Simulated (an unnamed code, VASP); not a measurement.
**One calculation of InP, two programs**

File INCAR:

```
PREC = Accurate
ENCUT = 520
EDIFF = 1E-8
ISMEAR = -1
SIGMA = 0.03
LREAL = False
LASPH = True
NELM = 60
ALGO = Normal
ISIF = 2
LWAVE = False
LCHARG = False
GGA = PE
LEFG = True
NBANDS = 16
```

File KPOINTS:

```
Automatic mesh
0
Gamma
  11 11 11
```

The input POSCAR:

```
InP
1.0
   -0.0285500000      2.8407250000      2.8407250000
    2.8407250000     -0.0285500000      2.8407250000
    2.8407250000      2.8407250000     -0.0285500000
In P
1 1
Direct
    0.0000000000      0.0000000000      0.0000000000
    0.5000000000      0.5000000000      0.5000000000
```

Input for the unnamed code:

```yaml
crystal:
  lattice:
    - [-0.02855, 2.840725, 2.840725]
    - [2.840725, -0.02855, 2.840725]
    - [2.840725, 2.840725, -0.02855]
  atoms:
    - { symbol: In, position: [0.0, 0.0, 0.0] }
    - { symbol: P, position: [0.5, 0.5, 0.5] }
kpoints:
  mp_grid: { grid: [11, 11, 11] }
scf:
  occupations: { method: fermi_dirac, width: 0.03 }
hamiltonian:
  xc: pbe
  pseudopotentials: { kind: all_electron, datasets: crystal }
output:
  forces: true
  stress: true
  eigenvalues: true
  efg: { contact_densities: true }
```

Change from the starting cell: equal xy, yz and zx shear strains of -1 %, crystal datasets.

Alike in both runs: task electric field gradients; functional PBE; k mesh 11 × 11 × 11; occupations fermi-dirac, width 0.03 eV; no spin polarisation.

```csv
,VASP,unnamed code
version,VASP 6.6.1,unnamed code
potentials or method,"VASP PAW PBE potentials, release 64 (In_d, P), cutoff 520 eV","all-electron PAW with datasets made for the crystal, scalar-relativistic"
```

VASP gave:

* pressure (GPa): -5.4
* traceless stress, the component that is largest in VASP (GPa): 0.28
* size of Vzz on the site where it differs most (V/Å²): 4.0

Problem. What did the unnamed code give for the same quantities?

Solution. Pressure (GPa): -5.4; traceless stress, the component that is largest in VASP (GPa): 0.28; size of Vzz on the site where it differs most (V/Å²): 4.6.

The unnamed code ran all-electron here, and VASP with PAW potentials.

Run times:

- unnamed code: 6.2 s of wall time on 1 thread of an Intel Xeon 6975P-C (Granite Rapids), started by `dft run input.yaml --threads 1 --pin off --max-ram 3072MiB --backend cpu --events-out ev --progress --plain --runs-dir out`.

Each time is that of a single run on a shared host, so it is rough. A run may also have computed things that aren't shown. The unnamed code was a development build.
